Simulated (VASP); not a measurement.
# SiO2 (P1) in VASP: a series of runs, part 2 of 2

VASP 6.6.1. The steps go on from the part before.

**3. Single point, PBE**

INCAR reads:

```
SYSTEM = SiO2
PREC = Accurate
ENCUT = 520
EDIFF = 1E-6
ISMEAR = 0
SIGMA = 0.02
LREAL = .False.
LASPH = .True.
NELM = 60
ALGO = Normal
ISIF = 2
LWAVE = .False.
LCHARG = .True.
GGA = PE
LELF = .True.
LVHAR = .True.
NBANDS = 34
```

KPOINTS reads:

```
regular mesh
0
Gamma
  6 4 4
  0 0 0
```

POSCAR reads:

```
SiO2
1.0
    4.9414362900      0.0017556296      0.0217624014
   -2.4691977252      4.3969673079     -0.0430083332
    0.0238301798     -0.0406220501      5.6226545931
Si O
3 6
Direct
    0.0157190752      0.4910415530      0.3370872053
    0.5306081036      0.5017423402      0.6810252178
    0.5109991829     -0.0141368192     -0.0003955015
    0.6035022957      0.7895071525      0.8279628815
    0.8008572412      0.5668759062      0.5059419357
    0.7834335528      0.2076855126      0.1690302533
    0.3938299317      0.1880652067      0.8367418213
    0.2088984672      0.4324096912      0.4846871167
    0.2211813280      0.8080763914      0.1666308723
```

Potentials or basis: VASP PAW PBE potentials, release 64 (Si, O).

The run is started by

```sh
> cat potpaw_PBE.64/Si/POTCAR potpaw_PBE.64/O/POTCAR > POTCAR
> mpirun -np 1 vasp_std > vasp.out
```

OUTCAR:

```text
SYSTEM = SiO2
   PREC = Accurate
   ENCUT = 520
   EDIFF = 1E-6
   ISMEAR = 0
   LREAL = .False.
   LASPH = .True.
   NELM = 60
   ISIF = 2
   GGA = PE

 ion  position               nearest neighbor table
   1  0.016  0.491  0.337-   8 1.41   5 1.59   6 1.62   9 1.72   2 3.09
   2  0.531  0.502  0.681-   4 1.54   5 1.56   7 1.65   8 1.83   3 3.04   1 3.09   3 3.15
   3  0.511  0.986  1.000-   6 1.58   9 1.58   4 1.59   7 1.68   2 3.04   2 3.15
   4  0.604  0.790  0.828-   2 1.54   3 1.59
   5  0.801  0.567  0.506-   2 1.56   1 1.59
   6  0.783  0.208  0.169-   3 1.58   1 1.62
   7  0.394  0.188  0.837-   2 1.65   3 1.68
   8  0.209  0.432  0.485-   1 1.41   2 1.83
   9  0.221  0.808  0.167-   3 1.58   1 1.72

  LATTYP: Found a triclinic cell.
 ALAT       =     4.9414845231
 B/A-ratio  =     1.7446778183
 C/A-ratio  =     1.1378871680
 COS(alpha) =     0.0000168469
 COS(beta)  =     0.0086393533
 COS(gamma) =     0.8600987703

  Lattice vectors:

 A1 = (   4.9414362900,   0.0017556296,   0.0217624014)
 A2 = (   7.4136748548,   4.4004785671,   0.0005164696)
[... 190 lines left out ...]

 E-fermi :   0.9059     XC(G=0):  -8.7387

 val. band max:        0.7861584024   @ k =  -0.0000   0.0000   0.5000
 cond. band min:       6.1186454831   @ k =   0.0000   0.0000   0.0000
 fundamental gap:      5.3324870808
 Fermi energy:         0.9058904637

 k-point     1 :       0.0000    0.0000    0.0000
  band No.  band energies     occupation
      1     -19.0464      2.00000
      2     -17.9478      2.00000
      3     -17.3754      2.00000
      4     -16.8440      2.00000
      5     -16.6551      2.00000
      6     -16.3324      2.00000
[... 877 lines left out ...]
     33      12.0121      0.00000
     34      12.5965      0.00000

 [... further k-points ...]
[... 5 lines left out ...]
  --------------------------------------------------------------------------------------
  -------------------------------------------------------------------------------------
  Total       14.3348565      3.2574406      7.9234516     -2.8128051      3.0072462      0.9087067
  in kB      187.9751699     42.7153180    103.9014347    -36.8847443     39.4344804     11.9160101
  external PRESSURE =     111.5306409 kB  Pullay stress =       0.0000000 kB

 VOLUME and BASIS-vectors are now :
 -----------------------------------------------------------------------------
  energy-cutoff  :      520.00
  volume of cell :      122.18
      direct lattice vectors                 reciprocal lattice vectors
     4.941436290  0.001755630  0.021762401     0.202330104  0.113621827 -0.000036639
    -2.469197725  4.396967308 -0.043008333    -0.000088028  0.227396122  0.001643244
     0.023830180 -0.040622050  5.622654593    -0.000783789  0.001299608  0.177864646

 POSITION                                       TOTAL-FORCE (eV/Angst)
 -----------------------------------------------------------------------------------
     -1.12677      2.14543      1.87455        -7.191014      3.257576     -7.535648
      1.39929      2.17941      3.81914        -2.698261     -4.070025     -2.209275
      0.11460      4.29510      5.58915        -2.144319      1.684948     -0.431326
      1.05245      3.43886      4.63453        -0.040880      1.570903      1.082387
      2.56971      2.47339      2.83778        -0.316912      0.799440     -0.139988
      3.36250      0.90770      0.95852         1.336883      0.815322      0.072560
      1.50166      0.79362      4.70519         0.780215      0.795246     -0.551357
     -0.02390      1.88197      2.71118        11.427269     -1.882411      8.253441
     -0.89838      3.54670      0.90697        -1.152980     -2.970998      1.459206
 -----------------------------------------------------------------------------------
    total drift:                                0.000729      0.000266      0.000837

  FREE ENERGIE OF THE ION-ELECTRON SYSTEM (eV)
  ---------------------------------------------------
  free  energy   TOTEN  =       -69.1568288558 eV

  energy  without entropy=      -69.1568288558  energy(sigma->0) =      -69.15682886
```

OSZICAR:

```text
N       E                     dE             d eps       ncg     rms          rms(c)
DAV:   1     0.292160995760E+03    0.29216E+03   -0.24996E+04  3536   0.130E+03
DAV:   2    -0.591843977611E+02   -0.35135E+03   -0.33863E+03  4594   0.304E+02
DAV:   3    -0.795687632268E+02   -0.20384E+02   -0.20291E+02  4512   0.777E+01
DAV:   4    -0.797956570779E+02   -0.22689E+00   -0.22665E+00  4408   0.919E+00
DAV:   5    -0.797988564991E+02   -0.31994E-02   -0.31980E-02  4488   0.108E+00    0.272E+01
DAV:   6    -0.692259826273E+02    0.10573E+02   -0.36411E+01  4114   0.328E+01    0.131E+01
DAV:   7    -0.691672995000E+02    0.58683E-01   -0.12210E+00  4432   0.577E+00    0.467E+00
DAV:   8    -0.691458981259E+02    0.21401E-01   -0.81016E-02  4340   0.198E+00    0.193E+00
DAV:   9    -0.691546662852E+02   -0.87682E-02   -0.36680E-02  4152   0.131E+00    0.338E-01
DAV:  10    -0.691559951377E+02   -0.13289E-02   -0.27139E-03  4254   0.349E-01    0.187E-01
DAV:  11    -0.691566611563E+02   -0.66602E-03   -0.56788E-04  3832   0.170E-01    0.715E-02
DAV:  12    -0.691567896818E+02   -0.12853E-03   -0.10435E-04  4196   0.757E-02    0.204E-02
DAV:  13    -0.691568256351E+02   -0.35953E-04   -0.28895E-05  3832   0.365E-02    0.112E-02
DAV:  14    -0.691568285419E+02   -0.29068E-05   -0.40865E-06  3984   0.148E-02    0.635E-03
DAV:  15    -0.691568288558E+02   -0.31388E-06   -0.72609E-07  2840   0.572E-03
   1 F= -.69156829E+02 E0= -.69156829E+02  d E =-.320128E-19
```

Wall time 1.7 min (1 thread of Intel Xeon 6975P-C (Granite Rapids), shared host); peak memory 0.32 GiB.

Results:

```yaml
Free_energy: -69.1568 eV
Pressure: 11.2 GPa
Largest_force: 14.221 eV/Å
Band_gap_on_the_k_mesh: 5.33 eV, indirect (least direct gap 5.49 eV)
```

Forces in eV/Å, atoms in the order of the input:
```
Si  -7.191  3.258 -7.536
Si  -2.698 -4.070 -2.209
Si  -2.144  1.685 -0.431
O   -0.041  1.571  1.082
O   -0.317  0.799 -0.140
O    1.337  0.815  0.073
O    0.780  0.795 -0.551
O   11.427 -1.882  8.253
O   -1.153 -2.971  1.459
```

Levels at points of the mesh, in eV from the valence-band top:
```csv
k point,band 21,band 22,band 23,band 24,band 25,band 26,band 27,band 28
"(0.00, 0.00, 0.00)",-0.99,-0.73,-0.56,-0.16,5.33,8.38,8.68,9.08
"(0.50, 0.00, 0.00)",-1.26,-0.98,-0.60,-0.23,7.24,8.11,9.11,9.67
"(0.00, 0.50, 0.00)",-1.23,-1.08,-0.47,-0.18,7.45,8.30,8.68,9.45
"(0.50, 0.50, 0.00)",-1.24,-0.98,-0.53,-0.03,7.35,8.06,8.90,9.37
"(0.00, 0.00, 0.50)",-1.26,-0.52,-0.25,0.00,6.76,7.42,8.29,9.29
"(0.50, 0.00, 0.50)",-1.33,-0.88,-0.77,-0.68,7.73,8.73,8.93,9.12
"(0.00, 0.50, 0.50)",-1.02,-1.00,-0.67,-0.43,8.17,8.52,8.61,9.09
"(0.50, 0.50, 0.50)",-1.26,-0.86,-0.72,-0.18,8.32,8.33,8.48,9.20
```

Caveat: forces of over 1 eV/Å act on the atoms, so gaps and moduli don't describe the material at rest. PBE gaps usually lie below the measured ones, often by a third to a half.
